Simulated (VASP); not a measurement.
Here is a VASP 6.6.1 calculation.

File INCAR:

```
PREC = Accurate ; ENCUT = 600
EDIFF = 1E-8 ; ISMEAR = 1
SIGMA = 0.005 ; LREAL = False
LASPH = True ; NELM = 100
ALGO = Normal ; ISIF = 3
LWAVE = False ; LCHARG = True
METAGGA = R2SCAN ; LMIXTAU = True
IBRION = 6 ; NFREE = 2
POTIM = 0.015 ; NSW = 1
```

KPOINTS

```
Automatic mesh
0
Gamma
  8 8 8
```

Contents of POSCAR:

```
W
1.0
   -1.5823450000      1.5823450000      1.5823450000
    1.5823450000     -1.5823450000      1.5823450000
    1.5823450000      1.5823450000     -1.5823450000
W
1
Direct
    0.0000000000      0.0000000000      0.0000000000
```

Potentials or basis: VASP PAW PBE potentials, release 64 (W_sv).

The run is started by

```sh
$ cat potpaw_PBE.64/W_sv/POTCAR > POTCAR
$ mpirun -np 1 vasp_std > vasp.out
```

Predict the elastic constants C11, C12, C44.

642, 184, 185 GPa.

What does it give for the Voigt bulk modulus?

337 GPa.

Clamped-ion elastic tensor (GPa):
```
642 184 184   0   0   0
184 642 184   0   0   0
184 184 642   0   0   0
  0   0   0 185   0   0
  0   0   0   0 185   0
  0   0   0   0   0 185
```

Pressure term: the cell is under a pressure of 2.8 GPa, the mean of the first three numbers on OUTCAR's first "in kB" line. By the convention of its IBRION = 6 tables, VASP leaves the pressure out of the nine constants of the upper-left block (C11, C12, …, C33). The slopes of stress against strain, which give the moduli and decide stability, include it. So 2.8 GPa was added to those nine, and the others, such as C44, are unchanged. That makes C11 642 GPa in place of 639, and the Voigt bulk modulus 337 GPa in place of 334.

Caveat: the cell is under stress, which shifts elastic constants; the PAW data sets were made with another functional, which shifts forces and pressure a little.

Time and hardware: the r2SCAN elastic-constant run behind this needed 8.3 min on one MPI rank of Intel Xeon 6975P-C (Granite Rapids). The host was shared with other jobs, which can slow a run.
